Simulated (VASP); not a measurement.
Here is a VASP 6.6.1 calculation.

INCAR

```
PREC = Accurate
ENCUT = 600
EDIFF = 1E-6
ISMEAR = 0
SIGMA = 0.05
LREAL = False
LASPH = True
NELM = 200
ALGO = Normal
ISIF = 2
LWAVE = False
LCHARG = True
ISPIN = 2
MAGMOM = 0.64 0.64 0.35 0.35
LORBIT = 11
LMAXMIX = 4
LDAU = True
LDAUTYPE = 2
LDAUL = 2 -1
LDAUU = 4 0
LDAUJ = 0 0
LDAUPRINT = 1
GGA = PE
LELF = True
LVHAR = True
NBANDS = 29
GGA_COMPAT = False
```

The input KPOINTS:

```
regular mesh
0
Gamma
  8 8 4
```

Contents of POSCAR:

```
CuO
1.0
    2.2028000040     -1.8867699435      0.1456894680
    2.2028000040      1.8867699435      0.1456894680
   -0.4808697411      0.0000000000      5.1815840758
Cu O
2 2
Direct
    0.0000000000      0.5000000000      0.0000000000
    0.5000000000      0.0000000000      0.5000000000
    0.5100042419      0.4899957581      0.2500000000
    0.4899957581      0.5100042419      0.7500000000
```

Potentials or basis: VASP PAW PBE potentials, release 64 (Cu, O).

Run with:

```bash
$ cat potpaw_PBE.64/Cu/POTCAR potpaw_PBE.64/O/POTCAR > POTCAR
$ mpirun -np 1 vasp_std > vasp.out
```

**Question.** What does it give for the pressure?

**Answer.** 1.8 GPa.

**Question.** Estimate the net moment.

**Answer.** 1.95 μB per cell.

Forces on the atoms (eV/Å):
```
Cu   0.000  0.000  0.000
Cu   0.000  0.000  0.000
O    0.000  0.002  0.000
O    0.000 -0.002  0.000
```

The state reached can hang on the start; a lower one may exist.

Time and hardware: the PBE+U single point behind this (4 atoms in its input) needed 6.1 min (wall time) on one MPI rank of virtual AMD Turin. The host was shared with other jobs.
